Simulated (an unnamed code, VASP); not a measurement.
**Al6Ru: VASP beside the unnamed code**

File POSCAR:

```
Al6Ru
1.0
    3.7297716873     -3.2601280980      0.0000000000
    3.7297716873      3.2601280980      0.0000000000
    0.0000000000      0.0000000000      8.9130046800
Al Ru
12 2
Direct
    0.3190148800      0.3190148800      0.0000000000
    0.6809851200      0.6809851200      0.5000000000
    0.6809851200      0.6809851200      0.0000000000
    0.3190148800      0.3190148800      0.5000000000
    0.8571994000      0.1428006000      0.0984101400
    0.1428006000      0.8571994000      0.5984101400
    0.8571994000      0.1428006000      0.4015898600
    0.1428006000      0.8571994000      0.9015898600
    0.0210455800      0.6172270000      0.2500000000
    0.9789544200      0.3827730000      0.7500000000
    0.3827730000      0.9789544200      0.2500000000
    0.6172270000      0.0210455800      0.7500000000
    0.5350265800      0.4649734200      0.2500000000
    0.4649734200      0.5350265800      0.7500000000
```

INCAR.step1

```
SYSTEM = Al6Ru
PREC = Accurate
ENCUT = 520
ISMEAR = -1
SIGMA = 0.05
LREAL = .False.
LASPH = .True.
NELM = 100
NBANDS = 45
GGA = PE
ALGO = Normal
EDIFF = 1E-4
LWAVE = .True.
LCHARG = .False.
```

File INCAR.step2:

```
SYSTEM = Al6Ru
PREC = Accurate
ENCUT = 520
EDIFF = 1E-8
ISMEAR = -1
SIGMA = 0.05
LREAL = .False.
LASPH = .True.
NELM = 100
ALGO = Normal
ISIF = 2
LWAVE = .False.
LCHARG = .False.
METAGGA = R2SCAN
LMIXTAU = .True.
LEFG = .True.
NBANDS = 45
ISTART = 1
```

Contents of KPOINTS:

```
regular mesh
0
Gamma
  7 7 4
  0 0 0
```

Input for the unnamed code:

```yaml
crystal:
  lattice:
    - [3.7297716873, -3.260128098, 0.0]
    - [3.7297716873, 3.260128098, 0.0]
    - [0.0, 0.0, 8.91300468]
  atoms:
    - { symbol: Al, position: [0.31901488, 0.31901488, 0.0] }
    - { symbol: Al, position: [0.68098512, 0.68098512, 0.5] }
    - { symbol: Al, position: [0.68098512, 0.68098512, 0.0] }
    - { symbol: Al, position: [0.31901488, 0.31901488, 0.5] }
    - { symbol: Al, position: [0.8571994, 0.1428006, 0.09841014] }
    - { symbol: Al, position: [0.1428006, 0.8571994, 0.59841014] }
    - { symbol: Al, position: [0.8571994, 0.1428006, 0.40158986] }
    - { symbol: Al, position: [0.1428006, 0.8571994, 0.90158986] }
    - { symbol: Al, position: [0.02104558, 0.617227, 0.25] }
    - { symbol: Al, position: [0.97895442, 0.382773, 0.75] }
    - { symbol: Al, position: [0.382773, 0.97895442, 0.25] }
    - { symbol: Al, position: [0.617227, 0.02104558, 0.75] }
    - { symbol: Ru, position: [0.53502658, 0.46497342, 0.25] }
    - { symbol: Ru, position: [0.46497342, 0.53502658, 0.75] }
kpoints:
  mp_grid: { grid: [7, 7, 4] }
scf:
  occupations: { method: fermi_dirac, width: 0.05 }
hamiltonian:
  xc: r2scan
  pseudopotentials: { kind: paw }
output:
  forces: true
  stress: true
  populations: true
  efg:
    quadrupole_moments_barn: { Al: 0.1466, Ru: 0.079 }
    contact_densities: true
```

Alike in both runs: task electric field gradients; functional r2SCAN; k mesh 7 × 7 × 4; occupations fermi-dirac, width 0.05 eV; no spin polarisation.

|  | VASP | unnamed code |
| --- | --- | --- |
| version | VASP 6.6.1 | unnamed code |
| potentials or method | VASP PAW PBE potentials, release 64 (Al, Ru_pv) | plane-wave PAW, scalar-relativistic |
| plane-wave cutoff (eV) | 520 | 500 |
| valence electrons in the cell | 64 | 68 |

VASP gave:

```
pressure (GPa)                                                : 0.0
traceless stress, the component that is largest in VASP (GPa) : -0.18
rms of the force components (eV/Å)                            : 0.011
size of Vzz on the site where it differs most (V/Å²)          : 28.6
```

Question: What did the unnamed code give for the same quantities?

Answer: Pressure (GPa): 0.2; traceless stress, the component that is largest in VASP (GPa): -0.19; rms of the force components (eV/Å): 0.015; size of Vzz on the site where it differs most (V/Å²): 27.4.

VASP's potentials were made for PBE, not for r2SCAN. Atom by atom the forces differ by 0.006 eV/Å (rms over components). With one functional, cell and mesh, what is left measures potentials, basis and numerics. VASP's potentials hold 64 valence electrons a cell and the unnamed code's 68, so a difference there can come from the potentials and not from the codes.

Run times:

- unnamed code: 36 s of wall time on 1 thread of an Intel Xeon 6975P-C (Granite Rapids), started by `dft run input.yaml --threads 1 --pin off --max-ram 2560MiB --backend cpu --events-out ev --progress --plain --runs-dir out`.

Each run was timed once on a shared host, so it is rough. A time includes anything else that the run computed. The unnamed code was a development build.
